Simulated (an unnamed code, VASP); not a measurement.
BeAu3: VASP beside the unnamed code

File POSCAR:

```
BeAu3
1.0
    4.0183850705      0.0000000000      0.0000000000
    0.0000000000      4.0183850705      0.0000000000
    0.0000000000      0.0000000000      4.0183850705
Be Au
1 3
Direct
    0.0082800000      0.0082200000      0.0159900000
    0.0107900000      0.4922200000      0.4986800000
    0.4864400000      0.0000200000      0.4732900000
    0.4817100000      0.4784800000      0.0190700000
```

Contents of INCAR.step1:

```
SYSTEM = BeAu3
ALGO = Normal ; EDIFF = 1E-4
ENCUT = 520 ; GGA = PE
ISMEAR = 1 ; LASPH = .TRUE.
LCHARG = .FALSE. ; LREAL = .FALSE.
LWAVE = .TRUE. ; NBANDS = 26
NELM = 100 ; PREC = Accurate
SIGMA = 0.1
```

INCAR.step2

```
SYSTEM = BeAu3
ALGO = Normal ; EDIFF = 1E-6
ENCUT = 520 ; ISIF = 2
ISMEAR = 1 ; ISTART = 1
LASPH = .TRUE. ; LCHARG = .FALSE.
LMIXTAU = .TRUE. ; LREAL = .FALSE.
LWAVE = .FALSE. ; METAGGA = R2SCAN
NBANDS = 26 ; NELM = 100
PREC = Accurate ; SIGMA = 0.1
```

File KPOINTS:

```
k-points
0
G
  4 4 4
  0 0 0
```

Input for the unnamed code:

```yaml
crystal:
  lattice:
    - [4.018385070546192, 0.0, 0.0]
    - [0.0, 4.018385070546192, 0.0]
    - [0.0, 0.0, 4.018385070546192]
  atoms:
    - { symbol: Be, position: [0.00828, 0.00822, 0.01599] }
    - { symbol: Au, position: [0.01079, 0.49222, 0.49868] }
    - { symbol: Au, position: [0.48644, 2.0e-05, 0.47329] }
    - { symbol: Au, position: [0.48171, 0.47848, 0.01907] }
basis:
  ecutwfc: 650.0
  xc_grid: 2
kpoints:
  mp_grid:
    grid: [4, 4, 4]
hamiltonian:
  xc: r2scan
scf:
  convergence:
    dr2_threshold: 1.0e-09
  occupations:
    method: methfessel_paxton
output:
  forces: true
  stress: true
```

Alike in both runs: task single point; functional r2SCAN; k mesh 4 × 4 × 4; no spin polarisation.

|  | VASP | unnamed code |
| --- | --- | --- |
| version | VASP 6.6.1 | unnamed code |
| potentials or method | VASP PAW PBE potentials, release 64 (Be, Au), cutoff 520 eV | plane waves, PAW |
| occupations | methfessel-paxton of order 1, width 0.1 eV | methfessel-paxton of order 1 |
| valence electrons in the cell | 35 | 59 |

```tsv
	VASP	unnamed code	unnamed code less VASP
pressure (GPa)	-2.0	-2.2	-0.15
traceless stress, the component that is largest in VASP (GPa)	-1.38	-1.38	+0.001
rms of the force components (eV/Å)	0.771	0.764	-0.0068
```

VASP's potentials were made for PBE, not for r2SCAN. Atom by atom the forces differ by 0.007 eV/Å (rms over components). VASP's potentials hold 35 valence electrons a cell and the unnamed code's 59, so a difference there can come from the potentials and not from the codes. The unnamed code's warnings: stress scf threshold loose.

The k mesh is coarse, so the values compare programs but aren't converged. Neither program's run includes spin-orbit coupling.
